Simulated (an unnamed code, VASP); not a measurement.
# Two plane-wave programs on O

File INCAR:

```
PREC = Accurate ; ENCUT = 600
EDIFF = 1E-6 ; ISMEAR = 0
SIGMA = 0.15 ; LREAL = False
LASPH = True ; NELM = 120
ALGO = Normal ; ISIF = 2
LWAVE = False ; LCHARG = False
GGA = PS ; NBANDS = 13
GGA_COMPAT = False
```

Contents of KPOINTS:

```
regular mesh
0
Gamma
  22 22 22
```

POSCAR

```
O
1.0
    0.0000000000      1.4994109587      4.5630620323
    1.5045516818      0.0000000000      4.5630620323
    1.5045516818      1.4994109587      0.0000000000
O
2
Direct
    0.0675080576      0.0675080576      0.9324919424
    0.9324919424      0.9324919424      0.0675080576
```

Input for the unnamed code:

```yaml
crystal:
  lattice:
    - [0.0, 1.4994109587, 4.5630620323]
    - [1.5045516818, 0.0, 4.5630620323]
    - [1.5045516818, 1.4994109587, 0.0]
  atoms:
    - { symbol: O, position: [0.0675080576, 0.0675080576, 0.9324919424] }
    - { symbol: O, position: [0.9324919424, 0.9324919424, 0.0675080576] }
basis:
  ecutwfc: 520.0
kpoints:
  mp_grid: { grid: [22, 22, 22] }
hamiltonian:
  xc: pbesol
scf:
  occupations: { method: gaussian, width: 0.15 }
output:
  forces: true
  stress: true
  eigenvalues: true
  write_density: true
  write_potential: true
  elf: true
  volumetric_format: npy
```

Change from the starting cell: volume 10.294 Å^3 an atom, stretch along c over the lengths across it, relative to the relaxed cell 1.1282.

Alike in both runs: task single point; functional PBEsol; k mesh 22 × 22 × 22; occupations gaussian, width 0.15 eV; no spin polarisation.

|  | VASP | unnamed code |
| --- | --- | --- |
| version | VASP 6.6.1 | unnamed code |
| potentials or method | VASP PAW PBE potentials, release 64 (O) | scalar-relativistic, plane waves, PAW |
| plane-wave cutoff (eV) | 600 | 520 |
| valence electrons in the cell | 12 | 12 |

|  | VASP | unnamed code | unnamed code less VASP |
| --- | --- | --- | --- |
| gap on the k mesh at the Fermi level (eV) | none | none | - |
| pressure (GPa) | 14.7 | 11.4 | -3.30 |
| traceless stress, the component that is largest in VASP (GPa) | -24.59 | -31.77 | -7.172 |
| rms of the force components (eV/Å) | 0.556 | 1.229 | +0.6726 |

VASP's potentials were made for PBE, not for PBEsol. Atom by atom the forces differ by 0.673 eV/Å (rms over components). A gap of «none» marks a metal or a gap that the smearing closes. One of these differences is far larger than is usual between the two programs; its cause wasn't traced. The functional is the same, so the differences come from potentials, cutoffs and numerics.

Noted on VASP's run: the standard files for N, O and F lose accuracy on very short bonds; spin is off for a triplet molecule.

Run times:

|  | unnamed code | VASP |
| --- | --- | --- |
| wall time | 24 s | not given |
| run on | 1 thread | 1 core |
| processor | Arm Neoverse V2 | virtual AMD Turin |
| launch command | `dft run input.yaml --threads 1 --pin off --max-ram 2048MiB --backend cpu --events-out ev --progress --plain --runs-dir out` | `mpirun -np 1 vasp_std > vasp.out` |

Each run was timed once on a host shared with other jobs, which can slow it. A time includes anything else that the run computed. The unnamed code was a development build.
